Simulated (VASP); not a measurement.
## ZrTi2B3: single point with PBE

Crystal: ZrTi2B3.

```
Zr Ti B
1.0
     3.35400    0.00000    0.00000
    -1.67700    2.90465    0.00000
     0.00000    0.00000    7.77748
Zr Ti B
1 2 3
Cartesian
  0.0000 0.0000 0.0000
  0.0000 1.9364 5.1085
  1.6770 0.9682 2.6690
  0.0000 1.9364 1.4535
  1.6770 0.9682 6.3239
  0.0000 0.0000 3.8887
```

The cell was generated, and may not be a known phase.

```json
{"Program": "VASP 6.6.1", "Task": "single point", "Functional": "PBE", "Potentials or basis": "VASP PAW PBE potentials, release 64 (Zr_sv, Ti_sv, B)", "Cutoff": "500 eV", "k mesh": "6 × 6 × 2", "Occupations": "gaussian, width 0.2 eV", "Spin": "no spin polarisation", "Dipole correction": "no", "Further INCAR settings": "ALGO = Normal; EDIFF = 1e-06; NBANDS = 32"}
```

- Pressure: 0.3 GPa
- Largest force: 0.028 eV/Å
- Band gap on the k mesh: zero (an odd number of electrons rules out a gap without spin polarisation)

Forces on the atoms (eV/Å):
```
Zr   0.000  0.000  0.000
Ti   0.000  0.000  0.028
Ti   0.000  0.000 -0.028
B    0.000  0.000  0.007
B    0.000  0.000 -0.007
B    0.000  0.000  0.000
```

Levels at points of the mesh, in eV from the Fermi level:
```
           k point  band 19  band 20  band 21  band 22  band 23  band 24  band 25  band 26  band 27  band 28
(0.00, 0.00, 0.00)    -1.10    -0.73    -0.73     1.20     1.20     1.75     2.43     2.43     2.76     2.76
(0.50, 0.00, 0.00)    -1.45    -0.82    -0.80    -0.77    -0.60     1.66     2.29     2.98     3.09     3.09
(0.00, 0.00, 0.50)     0.41     0.41     0.49     0.62     0.75     0.75     1.58     1.58     2.20     2.20
(0.50, 0.00, 0.50)    -1.30    -1.24    -0.93    -0.70     0.33     0.48     2.26     2.64     2.97     3.30
```

Wall time 32 s on 1 thread of Intel Xeon 8481C, on a shared host, peak memory 0.19 GiB.

Caveat: the k points lie up to 0.40 Å⁻¹ apart, too coarse for converged energies and pressures of a metal; an odd number of electrons without spin polarisation forces a metal; a magnetic or distorted state may lie lower.
